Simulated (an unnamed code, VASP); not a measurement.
## SnO: VASP beside the unnamed code

Contents of INCAR:

```
  ALGO = Normal
  EDIFF = 1E-7
  EDIFFG = -0.05
  ENCUT = 600
  GGA = PE
  IBRION = 2
  ISIF = 3
  ISMEAR = 0
  LASPH = True
  LCHARG = False
  LREAL = False
  LWAVE = False
  NELM = 80
  NSW = 80
  PREC = Accurate
  SIGMA = 0.1
```

Contents of KPOINTS:

```
k-points
0
Gamma
  6 6 4
```

Contents of POSCAR:

```
SnO
1.0
    3.3027895072      0.0000000000      0.0000000000
   -1.6513947536      2.8602996166      0.0000000000
    0.0000000000      0.0000000000      5.5145811002
Sn O
2 2
Direct
    0.0000000000      0.0000000000      0.0071360785
    0.3333333333      0.6666666667      0.5071361004
    0.0000000000      0.0000000000      0.3678643005
    0.3333333333      0.6666666667      0.8678645207
```

Input for the unnamed code:

```yaml
crystal:
  lattice:
    - [3.3027895072, 0.0, 0.0]
    - [-1.6513947536, 2.8602996166, 0.0]
    - [0.0, 0.0, 5.5145811002]
  atoms:
    - { symbol: Sn, position: [0.0, 0.0, 0.0071360785] }
    - { symbol: Sn, position: [0.3333333333, 0.6666666667, 0.5071361004] }
    - { symbol: O, position: [0.0, 0.0, 0.3678643005] }
    - { symbol: O, position: [0.3333333333, 0.6666666667, 0.8678645207] }
basis:
  ecutwfc: 420
kpoints:
  mp_grid: { grid: [6, 6, 4] }
hamiltonian:
  xc: pbe
scf:
  occupations: { method: gaussian, width: 0.1 }
output:
  forces: true
  stress: true
  eigenvalues: true
relax:
  adjacent_minimum: "off"
  f_tol: 0.05
  max_steps: 60
  cell: { stress_tol: 0.5 }
```

Alike in both runs: task relaxation of cell and atoms; functional PBE; k mesh 6 × 6 × 4; occupations gaussian, width 0.1 eV; no spin polarisation.

```csv
,VASP,unnamed code
version,VASP 6.6.1,unnamed code
potentials or method,"VASP PAW PBE potentials, release 64 (Sn_d, O), cutoff 600 eV","scalar-relativistic, plane waves, PAW"
valence electrons in the cell,40,40
```

|  | VASP | unnamed code | unnamed code less VASP |
| --- | --- | --- | --- |
| gap on the k mesh at the Fermi level, each at its own relaxed structure (eV) | 0.63 | 1.48 | +0.849 |
| relaxed volume (Å³/atom) | 19.07 | 21.95 | +2.885 |
| relaxed cell length with the largest relative difference (Å) | 7.369 | 8.953 | +1.5849 |

One of these differences is far larger than is usual between the two programs; its cause wasn't traced. The unnamed code's warnings: structure snapped to symmetry.

Noted on VASP's run: the volume moved by over 15 %.

Cost of the runs:

|  | VASP | unnamed code |
| --- | --- | --- |
| wall time | not given | 75 s |
| run on | 1 core | 1 thread |
| processor | Intel Xeon 6975P-C (Granite Rapids) | Arm Neoverse V2 |
| launch command | `mpirun -np 1 vasp_std > vasp.out` | `dft run input.yaml --threads 1 --pin off --max-ram 2560MiB --backend cpu --events-out ev --progress --plain --runs-dir out` |

Each run was timed once on a shared host, so it is rough. The unnamed code's time covers its whole relaxation, of 25 steps. The unnamed code was a development build. These times show the scale of the cost.
